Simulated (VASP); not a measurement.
Ge, 8 atoms in the cell. Symmetry: P6_3/mmc, No. 194, hexagonal system. The conventional cell has a = 3.996 Å, b = 3.996 Å, c = 6.603 Å, α = 90.00°, β = 90.00°, γ = 120.00°. Ge (site symmetry 3m) has 4 Ge at 2.45 to 2.47 Å within 3.2 Å. This isn't the form of Ge at room conditions, which is diamond.

| Quantity | Value |
| --- | --- |
| Program | VASP 6.6.1 |
| Task | single point |
| Functional | r2SCAN |
| Potentials or basis | VASP PAW PBE potentials, release 64 (Ge_d) |
| Cutoff | 520 eV |
| k mesh | 10 × 10 × 3 |
| Occupations | gaussian, width 0.03 eV |
| Spin | no spin polarisation |
| Dipole correction | no |
| Further INCAR settings | ALGO = Normal; EDIFF = 1e-06; NBANDS = 66 |

Potentials or basis: VASP PAW PBE potentials, release 64 (Ge_d).

The run is started by

```sh
$ cat potpaw_PBE.64/Ge_d/POTCAR > POTCAR
$ cp INCAR.step1 INCAR
$ mpirun -np 1 vasp_std > vasp.out
$ cp INCAR.step2 INCAR
$ mpirun -np 1 vasp_std > vasp.out
```

Hardware: 1 thread of Intel(R) Xeon(R) Platinum 8488C (Sapphire Rapids) (shared host).

Task: How long does it take, and how much memory?

Result: Wall time 12 min on 1 thread of Intel(R) Xeon(R) Platinum 8488C (Sapphire Rapids) (shared host), peak memory 0.44 GiB. Counts: k points 28.
